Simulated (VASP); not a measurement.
# Si62O (a cell with a defect) in VASP: single point with PBEsol

Aim: the single point of Si62O (a cell with a defect) with PBEsol.

Program: VASP 6.6.1. These are calculated values, not measurements. Logs are shortened: lines on timing, memory, paths and dates and some standing lists are left out, and cuts for length are marked.

## (1) The cell of the first run

The cell holds a defect, 63 atoms: a = 10.866 Å, b = 10.866 Å, c = 10.866 Å, α = 90.00°, β = 90.00°, γ = 90.00°.

## (2) Single point, PBEsol

Contents of INCAR:

```
SYSTEM = Si62O
PREC     = Accurate       ! precision mode
ENCUT    = 520            ! plane-wave cutoff, eV
EDIFF    = 1E-6           ! SCF threshold, eV
ISMEAR   = -1             ! smearing method
SIGMA    = 0.05           ! smearing width, eV
LREAL    = Auto         
LASPH    = .TRUE.         ! aspherical terms in the spheres
NELM     = 120            ! most SCF steps
ALGO     = Normal         ! electronic algorithm
ISIF     = 2              ! what is computed and relaxed
LWAVE    = .FALSE.        ! write WAVECAR
LCHARG   = .FALSE.        ! write CHGCAR
GGA      = PS             ! functional
NBANDS   = 164            ! bands
GGA_COMPAT= .FALSE.
```

Contents of KPOINTS:

```
Automatic mesh
0
G
  1 1 1
  0 0 0
```

Contents of POSCAR:

```
Si62O
1.0
   10.8655790000      0.0000000000      0.0000000000
    0.0000000000     10.8655790000      0.0000000000
    0.0000000000      0.0000000000     10.8655790000
Si O
62 1
Direct
    0.9986500000      0.9993300000      0.0019200000
    0.9973500000      0.9980300000      0.4994600000
    0.9995800000      0.4981200000      0.0015200000
    0.0002000000      0.4989400000      0.5012400000
    0.4974400000      0.0002500000      0.0015200000
    0.4982600000      0.0008800000      0.5012400000
    0.4984500000      0.4991300000      0.0019000000
    0.1223600000      0.1230400000      0.1287200000
    0.1219400000      0.1226100000      0.6257400000
    0.1249500000      0.6228100000      0.1289900000
    0.1283700000      0.6217500000      0.6264600000
    0.6221300000      0.1256200000      0.1289900000
    0.6210700000      0.1290500000      0.6264600000
    0.6265400000      0.6272100000      0.1221000000
    0.2455300000      0.2462100000      0.9989900000
    0.2496700000      0.2503400000      0.5082600000
    0.2509300000      0.7483400000      0.0007300000
    0.2628400000      0.7338500000      0.4983100000
    0.7476700000      0.2516000000      0.0007300000
    0.7331700000      0.2635200000      0.4983100000
    0.7522300000      0.7529100000      0.0005100000
    0.7454400000      0.7461200000      0.5117500000
    0.3706400000      0.3713100000      0.1226000000
    0.3836000000      0.3842800000      0.6128400000
    0.3739400000      0.8741700000      0.1267900000
    0.3781600000      0.8686500000      0.6236300000
    0.8735000000      0.3746200000      0.1267900000
    0.8679800000      0.3788400000      0.6236300000
    0.8749100000      0.8755900000      0.1297900000
    0.8733100000      0.8739900000      0.6277500000
    0.2483400000      0.9975900000      0.2530300000
    0.2499600000      0.9962600000      0.7514200000
    0.2500300000      0.4950100000      0.2523600000
    0.2529300000      0.4915600000      0.7458900000
    0.7491300000      0.9995500000      0.2551500000
    0.7488600000      0.0036000000      0.7492000000
    0.7476400000      0.5014300000      0.2491100000
    0.7487400000      0.5069200000      0.7528700000
    0.3701500000      0.1253700000      0.3783300000
    0.3739800000      0.1241400000      0.8744300000
    0.3951700000      0.6053100000      0.3704500000
    0.3757300000      0.6199200000      0.8712800000
    0.8671500000      0.1306400000      0.3803600000
    0.8727700000      0.1254800000      0.8774500000
    0.8697600000      0.6226200000      0.3809100000
    0.8766900000      0.6280800000      0.8758100000
    0.9969100000      0.2490100000      0.2530300000
    0.9955900000      0.2506300000      0.7514200000
    0.9988800000      0.7498100000      0.2551500000
    0.0029200000      0.7495400000      0.7491900000
    0.4943400000      0.2507100000      0.2523600000
    0.4908800000      0.2536000000      0.7458900000
    0.5007600000      0.7483100000      0.2491100000
    0.5062500000      0.7494200000      0.7528700000
    0.1246900000      0.3708300000      0.3783300000
    0.1234700000      0.3746500000      0.8744300000
    0.1299600000      0.8678300000      0.3803600000
    0.1248100000      0.8734500000      0.8774500000
    0.6046300000      0.3958500000      0.3704500000
    0.6192400000      0.3764000000      0.8712800000
    0.6219500000      0.8704300000      0.3809100000
    0.6274000000      0.8773700000      0.8758100000
    0.5143800000      0.5150500000      0.4130400000
```

Potentials or basis: VASP PAW PBE potentials, release 64 (Si, O).

Command:

```console
> cat potpaw_PBE.64/Si/POTCAR potpaw_PBE.64/O/POTCAR > POTCAR
> mpirun -np 1 vasp_gam > vasp.out
```

OUTCAR:

```text
SYSTEM = Si62O
   PREC = Accurate
   ENCUT = 520
   EDIFF = 1E-6
   ISMEAR = -1
   LREAL = Auto
   LASPH = .TRUE.
   NELM = 120
   ISIF = 2
   GGA = PS

 ion  position               nearest neighbor table
   1  0.999  0.999  0.002-   8 2.35  29 2.35  44 2.36  58 2.36
   2  0.997  0.998  0.499-   9 2.36  30 2.36  43 2.40  57 2.40
   3  1.000  0.498  0.002-  56 2.35  27 2.35  10 2.37  46 2.38
   4  0.000  0.499  0.501-  45 2.35  28 2.35  55 2.36  11 2.36
   5  0.497  0.000  0.002-  40 2.35  25 2.35  12 2.37  62 2.38
   6  0.498  0.001  0.501-  61 2.35  26 2.35  39 2.36  13 2.36
[... 41 lines left out ...]
  48  0.996  0.251  0.751-  44 2.35  56 2.35   9 2.38  28 2.41
  49  0.999  0.750  0.255-  57 2.35  29 2.35  10 2.38  45 2.40
  50  0.003  0.750  0.749-  58 2.35  46 2.35  30 2.36  11 2.36
  51  0.494  0.251  0.252-  23 2.35  39 2.36  59 2.36  12 2.36
  52  0.491  0.254  0.746-  24 2.34  13 2.35  40 2.35  60 2.36
  53  0.501  0.748  0.249-  41 2.34  14 2.35  25 2.35  61 2.35
  54  0.506  0.749  0.753-  62 2.33  26 2.36  42 2.38
  55  0.125  0.371  0.378-  47 2.35  33 2.36   4 2.36  16 2.36
  56  0.123  0.375  0.874-   3 2.35  48 2.35  15 2.35  34 2.35
  57  0.130  0.868  0.380-  49 2.35  31 2.36   2 2.40  18 2.42
  58  0.125  0.873  0.877-  32 2.35  50 2.35  17 2.35   1 2.36
  59  0.605  0.396  0.370-  63 1.69  37 2.34  51 2.36  20 2.44
  60  0.619  0.376  0.871-   7 2.35  52 2.36  38 2.38  19 2.40
  61  0.622  0.870  0.381-   6 2.35  53 2.35  22 2.38  35 2.40
  62  0.627  0.877  0.876-  54 2.33  21 2.35  36 2.35   5 2.38
  63  0.514  0.515  0.413-  59 1.69  41 1.69

  LATTYP: Found a simple cubic cell.
 ALAT       =    10.8655790000

  Lattice vectors:

 A1 = (  10.8655790000,   0.0000000000,   0.0000000000)
 A2 = (   0.0000000000,  10.8655790000,   0.0000000000)
 A3 = (   0.0000000000,   0.0000000000,  10.8655790000)

Analysis of symmetry for initial positions (statically):
=====================================================================
 Subroutine PRICEL returns:
 Original cell was already a primitive cell.

 Routine SETGRP: Setting up the symmetry group for a
 simple cubic supercell.

 Subroutine GETGRP returns: Found  1 space group operations
 (whereof  1 operations were pure point group operations)
 out of a pool of 48 trial point group operations.

The static configuration has the point symmetry C_1 .

Analysis of symmetry for dynamics (positions and initial velocities):
=====================================================================
[... 213 lines left out ...]
   NFREE  =      0    steps in history (QN), initial steepest desc. (CG)
   ISIF   =      2    stress and relaxation
   ISYM   =      2    0-nonsym 1-usesym 2-fastsym
   POTIM  = 0.5000    time-step for ionic-motion
   TEBEG  =    0.0;   TEEND  =   0.0 temperature during run
   PSTRESS=    0.0 pullay stress
   NELECT =     254.0000    total number of electrons
   NUPDOWN=      -1.0000    fix difference up-down
   EMIN   =  10.00;   EMAX   =-10.00  energy-range for DOS
   EFERMI =   0.00;   METHOD = LEGACY
   ISMEAR =    -1;   SIGMA  =   0.05  broadening in eV -4-tet -1-fermi 0-gaus
   EFERMI_NEDOS =   21; number of points for ismear=-14 and -15
   IALGO  =     38    algorithm
   IMIX   =      4    mixing-type and parameters
     AMIX     =   0.40;   BMIX     =  1.00
     AMIX_MAG =   1.60;   BMIX_MAG =  1.00
  volume/ion in A,a.u.               =      20.36       137.41
  Fermi-wavevector in a.u.,A,eV,Ry     =   0.954186  1.803151 12.387718  0.910472
  Thomas-Fermi vector in A             =   2.082910
   LORBIT       =      0    0 simple, 1 ext, 2 COOP (PROOUT), +10 PAW based schemes
   GGA     = PS    functional components
   LHFCALC =     F    Hartree Fock is set to
   AEXX    =    0.0000 exact exchange contribution
   IVDW    =     0    specifies the selected vdW correction
   LEPSILON=     F    determine dielectric tensor
   LRPA    =     F    only Hartree local field effects (RPA)
 non-spin polarized calculation
  energy-cutoff  :      520.00
  volume of cell :     1282.80
 maximum number of plane-waves:     17253
 NGX is ok and might be reduce to    84

 number of electron     253.9999990 magnetization

 Free energy of the ion-electron system (eV)
  ---------------------------------------------------
  ext. energy  EPLUGINS =         0.00000000
  ---------------------------------------------------
  free energy    TOTEN  =      -354.79781741 eV

  energy without entropy =     -354.77989928  energy(sigma->0) =     -354.78885834

 E-fermi :   5.7581     XC(G=0):  -9.4409

 val. band max:        5.5516169564   @ k =   0.0000   0.0000   0.0000
 cond. band min:       5.9982727656   @ k =   0.0000   0.0000   0.0000
 fundamental gap:      0.4466558093
 Fermi energy:         5.7581280007

 k-point     1 :       0.0000    0.0000    0.0000
  band No.  band energies     occupation
      1     -14.6723      2.00000
      2      -6.3248      2.00000
      3      -5.3775      2.00000
      4      -5.3110      2.00000
      5      -5.2984      2.00000
      6      -5.2759      2.00000
[... 131 lines left out ...]
    138       6.7206      0.00000
    139       6.7893      0.00000
 [bands above 139 left out]

------------------------ aborting loop because EDIFF is reached ----------------------------------------

  FORCE on cell =-STRESS in cart. coord.  units (eV):
  Direction    XX          YY          ZZ          XY          YZ          ZX
  --------------------------------------------------------------------------------------
  -------------------------------------------------------------------------------------
  Total       -5.9642371     -5.9706799     -0.0499889      8.9628287      2.7173834      2.7182329
  in kB       -7.4491524     -7.4571993     -0.0624346     11.1943030      3.3939300      3.3949909
  external PRESSURE =      -4.9895954 kB  Pullay stress =       0.0000000 kB

 VOLUME and BASIS-vectors are now :
 -----------------------------------------------------------------------------
  energy-cutoff  :      520.00
  volume of cell :     1282.80
      direct lattice vectors                 reciprocal lattice vectors
    10.865579000  0.000000000  0.000000000     0.092033752  0.000000000  0.000000000
     0.000000000 10.865579000  0.000000000     0.000000000  0.092033752  0.000000000
     0.000000000  0.000000000 10.865579000     0.000000000  0.000000000  0.092033752

 POSITION                                       TOTAL-FORCE (eV/Angst)
 -----------------------------------------------------------------------------------
     10.85091     10.85830      0.02086         0.043514      0.042913      0.039052
     10.83679     10.84417      5.42692         0.092121      0.093254     -0.000685
     10.86102      5.41236      0.01652         0.082286      0.065838      0.037873
      0.00217      5.42127      5.44626        -0.018011      0.021942      0.029600
      5.40497      0.00272      0.01652         0.064721      0.082340      0.039334
      5.41388      0.00956      5.44626         0.023209     -0.018929      0.029142
[... 55 lines left out ...]
      6.81706      9.53313      9.51618        -0.082707     -0.066868     -0.009997
      5.58904      5.59632      4.48792        -0.013445     -0.013050     -0.074047
 -----------------------------------------------------------------------------------
    total drift:                               -0.020209     -0.008816      0.001591

  FREE ENERGIE OF THE ION-ELECTRON SYSTEM (eV)
  ---------------------------------------------------
  free  energy   TOTEN  =      -354.7978174064 eV

  energy  without entropy=     -354.7798992822  energy(sigma->0) =     -354.78885834
```

Run time: 7.3 min. Hardware: 1 thread of Intel Xeon (Emerald Rapids), shared host; peak memory 1 GiB.

What came out:

| Item | Value |
| --- | --- |
| Free energy | -354.7978 eV |
| Pressure | -0.5 GPa |
| Largest force | 0.351 eV/Å |

Forces in eV/Å, atoms in the order of the input:
```
Si   0.044  0.043  0.039
Si   0.092  0.093 -0.001
Si   0.082  0.066  0.038
Si  -0.018  0.022  0.030
Si   0.065  0.082  0.039
Si   0.023 -0.019  0.029
Si   0.034  0.033 -0.084
Si  -0.051 -0.051 -0.064
Si  -0.070 -0.071  0.060
Si  -0.093 -0.019 -0.083
Si  -0.054 -0.073 -0.042
Si  -0.019 -0.094 -0.082
Si  -0.073 -0.054 -0.042
Si  -0.040 -0.039 -0.029
Si   0.065  0.063  0.024
Si   0.150  0.151 -0.143
Si   0.080  0.048  0.029
Si   0.030  0.037  0.072
Si   0.044  0.082  0.029
Si   0.038  0.031  0.074
Si   0.032  0.032  0.018
Si   0.037  0.040  0.049
Si  -0.049 -0.048 -0.009
Si  -0.209 -0.211  0.187
Si  -0.037 -0.044 -0.069
Si   0.064 -0.059  0.040
Si  -0.045 -0.038 -0.070
Si  -0.060  0.063  0.040
Si  -0.008 -0.008 -0.023
Si  -0.068 -0.067  0.002
Si   0.039  0.037  0.030
Si   0.063  0.043  0.024
Si   0.070 -0.071  0.056
Si   0.067  0.121  0.035
Si  -0.017  0.024  0.077
Si   0.059  0.039  0.012
Si   0.039  0.044  0.050
Si  -0.061 -0.091 -0.016
Si  -0.025 -0.060 -0.045
Si  -0.055 -0.024 -0.067
Si  -0.155  0.168 -0.068
Si   0.027  0.041  0.048
Si  -0.042 -0.071 -0.048
Si  -0.030 -0.017 -0.033
Si  -0.030  0.041 -0.039
Si  -0.065 -0.083 -0.010
Si   0.037  0.039  0.029
Si   0.043  0.064  0.024
Si   0.022 -0.016  0.077
Si   0.038  0.060  0.014
Si  -0.069  0.067  0.057
Si   0.121  0.067  0.035
Si   0.043  0.042  0.051
Si  -0.090 -0.061 -0.017
Si  -0.059 -0.025 -0.043
Si  -0.025 -0.053 -0.067
Si  -0.069 -0.044 -0.048
Si  -0.018 -0.032 -0.032
Si   0.169 -0.156 -0.069
Si   0.043  0.026  0.048
Si   0.038 -0.029 -0.038
Si  -0.083 -0.067 -0.010
O   -0.013 -0.013 -0.074
```

Caveat: the k points lie up to 0.58 Å⁻¹ apart; the PAW data sets were made with another functional, which shifts forces and pressure a little.
